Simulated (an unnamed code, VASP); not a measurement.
# Two plane-wave programs on BAs

```
B As
1.0
    -0.01794    2.39187    2.39187
     2.39187   -0.01794    2.39187
     2.37393    2.37393    0.00000
B As
1 1
Direct
  0.99939 0.99939 0.00061
  0.25061 0.25061 0.24939
```

Change from the starting cell: shear_xy strain -1.5%.

Alike in both runs: task single point; functional HSE06; k mesh 6 × 6 × 6; no spin polarisation.

|  | VASP | unnamed code |
| --- | --- | --- |
| version | VASP 6.6.1 | unnamed code |
| potentials or method | VASP PAW PBE potentials, release 64 (B, As) | plane waves, PAW |
| plane-wave cutoff (eV) | 420 | 420 |
| occupations | gaussian, width 0.01 eV | fixed |
| valence electrons in the cell | 8 | 18 |

```csv
,VASP,unnamed code,unnamed code less VASP
gap on the k mesh at the Fermi level (eV),1.88,1.88,-0.008
```

VASP's potentials hold 8 valence electrons a cell and the unnamed code's 18, so a difference there can come from the potentials and not from the codes. The unnamed code's warnings: stress exchange threshold loose, stress scf threshold loose.
